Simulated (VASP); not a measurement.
Zn2N, 3 atoms in the cell. Symmetry: I4/mmm, No. 139, tetragonal system. Conventional cell: a = 3.025 Å, b = 3.025 Å, c = 7.421 Å, α = 90.00°, β = 90.00°, γ = 90.00°. Within 3.2 Å of Zn (site symmetry 4mm) lie 9 Zn at 2.45 to 3.02 Å and 5 N at 2.46 to 2.49 Å. N (site symmetry 4/mmm) has 10 Zn at 2.46 to 2.49 Å and 4 N at 3.02 Å within 3.3 Å. 

| Property | Result |
| --- | --- |
| Program | VASP 6.6.1 |
| Task | single point |
| Functional | PBE |
| Potentials or basis | VASP PAW PBE potentials, release 64 (Zn, N) |
| Cutoff | 600 eV |
| k mesh | 8 × 8 × 8 |
| Occupations | gaussian, width 0.1 eV |
| Spin | no spin polarisation |
| Dipole correction | no |
| Further INCAR settings | ALGO = Normal; EDIFF = 1e-06; NBANDS = 22 |

Potentials or basis: VASP PAW PBE potentials, release 64 (Zn, N).

The run is started by

```console
$ cat potpaw_PBE.64/Zn/POTCAR potpaw_PBE.64/N/POTCAR > POTCAR
$ mpirun -np 1 vasp_std > vasp.out
```

Hardware: 1 thread of Intel Xeon 8481C, with other jobs on the host.

Estimate the wall time of this run.

Wall time 42 s on 1 thread of Intel Xeon 8481C (shared host), peak memory 0.23 GiB. Counts: scf iterations 13, k points 59.
